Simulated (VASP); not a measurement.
Write the native input for VASP 6.6.1 that does the following.

| Item | Value |
| --- | --- |
| Task | relaxation of cell and atoms |
| Functional | LDA |
| Potentials or basis | VASP PAW LDA potentials, release 64 (Si) |
| Cutoff | 500 eV |
| k mesh | 18 × 18 × 11 |
| Occupations | gaussian, width 0.05 eV |
| Spin | no spin polarisation |
| Target pressure | 45 GPa |
| Dipole correction | no |
| Further INCAR settings | ALGO = Normal; EDIFF = 1e-07; IBRION = 2; EDIFFG = -0.003; NSW = 80; ISIF = 3 |

The structure of Si lies in POSCAR:

```
Si
1.0
    2.4771584668      0.0000000000      0.0000000000
   -1.2385792334      2.1452821615      0.0000000000
    0.0000000000      0.0000000000      4.1614542631
Si
2
Direct
    0.3333333333      0.6666666667      0.2500000000
    0.6666666667      0.3333333333      0.7500000000
```

This isn't the form of Si at room conditions, which is diamond.

These files were run (other wordings do the same):

INCAR

```
PREC = Accurate ; ENCUT = 500
EDIFF = 1E-7 ; ISMEAR = 0
SIGMA = 0.05 ; LREAL = False
LASPH = True ; NELM = 120
ALGO = Normal ; ISIF = 3
LWAVE = False ; LCHARG = False
IBRION = 2 ; NSW = 80
EDIFFG = -0.003 ; PSTRESS = 450.0
GGA_COMPAT = False ; NELMIN = 4
```

KPOINTS

```
regular mesh
0
Gamma
  18 18 11
```

Potentials or basis: VASP PAW LDA potentials, release 64 (Si).

The run is started by

```bash
$ cat potpaw_LDA.64/Si/POTCAR > POTCAR
$ mpirun -np 1 vasp_std > vasp.out
```

Results of the run:

- Relaxed volume: 10.64 Å³/atom
- Relaxed cell: a = 2.437 Å, b = 2.437 Å, c = 4.138 Å, α = 90.00°, β = 90.00°, γ = 120.00°
- Space group after relaxing (to 0.1 Å): P6_3/mmc (No. 194)
- Energy change on relaxing (the run minimises the enthalpy): +103.3 meV/atom
- Ionic steps: 10
- Pressure after relaxing: 45.0 GPa
- Band gap on the k mesh: zero (bands 4 and 5 overlap by 15.19 eV)

Caveat: the cell is relaxed towards a set pressure, so the run minimises the enthalpy, not the energy.

Wall time 2.1 min on 1 thread of Intel Xeon 8481C (shared host), peak memory 0.14 GiB.
